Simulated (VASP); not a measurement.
# VHg: relaxation of cell and atoms with PBE

The system is VHg.

```xyz
2
Lattice="0.0000 2.6815 2.6815 2.6815 0.0000 2.6815 2.6815 2.6815 0.0000" Properties=species:S:1:pos:R:3 pbc="T T T"
V     0.0000    0.0000    0.0000
Hg    2.6815    2.6815    2.6815
```

```
Program                : VASP 6.6.1
Task                   : relaxation of cell and atoms
Functional             : PBE
Potentials or basis    : VASP PAW PBE potentials, release 64 (V_sv, Hg)
Cutoff                 : 500 eV
k mesh                 : 6 × 6 × 6
Occupations            : gaussian, width 0.1 eV
Spin                   : collinear spin, ferromagnetic start
Starting moments       : [2.6, 0.0] μB
Dipole correction      : no
Further INCAR settings : ALGO = Normal; EDIFF = 1e-07; IBRION = 2; EDIFFG = -0.04; NSW = 90; ISIF = 3
```

```yaml
Relaxed_volume: 21.75 Å³/atom
Relaxed_cell: a = 3.948 Å, b = 3.948 Å, c = 3.948 Å, α = 60.00°, β = 60.00°, γ = 60.00°
Space_group_after_relaxing_to_0.1_Å: Fm-3m (No. 225)
Energy_gained_by_relaxing: 73.6 meV/atom
Ionic_steps: 3
Pressure_after_relaxing: 0.1 GPa
Net_moment: 3.08 μB per cell
Site_moments: V +2.57; Hg +0.08 μB
Valence_electrons_inside_the_program's_atomic_spheres: V 11.32; Hg 10.62
```

The path:
| step | energy change (eV) | largest force (eV/Å) | pressure (GPa) | volume (Å³) |
| --- | --- | --- | --- | --- |
| 1 | 0.0000 | 0.0000 | 11.13 | 38.56 |
| 2 | -0.1148 | 0.0000 | -3.33 | 46.53 |
| 3 | -0.1473 | 0.0000 | 0.05 | 43.50 |

Final structure:
```cif
data_structure
_symmetry_space_group_name_H-M 'P 1'
_symmetry_Int_Tables_number 1
_cell_length_a 3.9475
_cell_length_b 3.9475
_cell_length_c 3.9475
_cell_angle_alpha 60.000
_cell_angle_beta 60.000
_cell_angle_gamma 60.000
_cell_volume 43.50
loop_
_atom_site_label
_atom_site_type_symbol
_atom_site_fract_x
_atom_site_fract_y
_atom_site_fract_z
_atom_site_occupancy
V1 V 0.00000 0.00000 0.00000 1
Hg1 Hg 0.50000 0.50000 0.50000 1
```

Levels at points of the mesh, in eV from the Fermi level:
Spin up:
```csv
k point,band 12,band 13,band 14,band 15,band 16,band 17
"(0.00, 0.00, 0.00)",-0.29,-0.29,0.47,0.47,6.53,6.53
"(0.50, 0.00, 0.00)",-1.22,-1.22,-0.15,-0.15,0.42,8.13
"(0.50, 0.50, 0.00)",-0.60,0.01,0.01,0.56,1.97,2.19
```
Spin down:
| k point | band 8 | band 9 | band 10 | band 11 | band 12 | band 13 | band 14 | band 15 |
| --- | --- | --- | --- | --- | --- | --- | --- | --- |
| (0.00, 0.00, 0.00) | -7.43 | -7.43 | -7.43 | 2.01 | 2.01 | 2.01 | 2.51 | 2.51 |
| (0.50, 0.00, 0.00) | -7.05 | -7.05 | -4.42 | -2.75 | 0.55 | 0.55 | 2.24 | 2.24 |
| (0.50, 0.50, 0.00) | -6.93 | -6.93 | -4.39 | -1.45 | 1.42 | 2.54 | 2.54 | 2.66 |

Wall time 85 s on 1 thread of Intel Xeon 8481C, with other jobs on the host, peak memory 0.19 GiB.

Caveat: spin-orbit coupling is left out, which moves the levels of the heavy elements.
